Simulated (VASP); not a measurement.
A run of VASP 6.6.1 is set up as follows.

Contents of POSCAR:

```
At
1.0
   -2.1539573615      2.1539573615      2.1539573615
    2.1539573615     -2.1539573615      2.1539573615
    2.1539573615      2.1539573615     -2.1539573615
At
1
Direct
    0.0000000000      0.0000000000      0.0000000000
```

File INCAR.step1:

```
SYSTEM = At
ALGO = Normal ; EDIFF = 1E-4
ENCUT = 520 ; GGA = PE
ISMEAR = 0 ; LASPH = .TRUE.
LCHARG = .FALSE. ; LREAL = .FALSE.
LWAVE = .TRUE. ; NBANDS = 10
NELM = 100 ; PREC = Accurate
SIGMA = 0.025
```

File INCAR.step2:

```
SYSTEM = At
ALGO = Normal ; EDIFF = 1E-6
ENCUT = 520 ; ISIF = 2
ISMEAR = 0 ; ISTART = 1
LASPH = .TRUE. ; LCHARG = .FALSE.
LMIXTAU = .TRUE. ; LREAL = .FALSE.
LWAVE = .FALSE. ; METAGGA = R2SCAN
NBANDS = 10 ; NELM = 100
PREC = Accurate ; SIGMA = 0.025
```

Contents of KPOINTS:

```
k-points
0
G
  14 14 14
  0 0 0
```

Potentials or basis: VASP PAW PBE potentials, release 64 (At).

Launch:

```console
$ cat potpaw_PBE.64/At/POTCAR > POTCAR
$ cp INCAR.step1 INCAR
$ mpirun -np 1 vasp_std > vasp.out
$ cp INCAR.step2 INCAR
$ mpirun -np 1 vasp_std > vasp.out
```

What does it give for the band gap on the k mesh?

Zero (an odd number of electrons rules out a gap without spin polarisation).

What does it give for the pressure?

-0.1 GPa.

Caveat: the PAW data sets were made with another functional, which shifts forces and pressure a little; spin-orbit coupling is left out, which moves the levels of the heavy elements.

Timing: the r2SCAN single point behind this took 3.1 min on one MPI rank of Intel Xeon Platinum 8175M (Skylake/Cascade Lake). The host was shared with other jobs, which can slow a run.
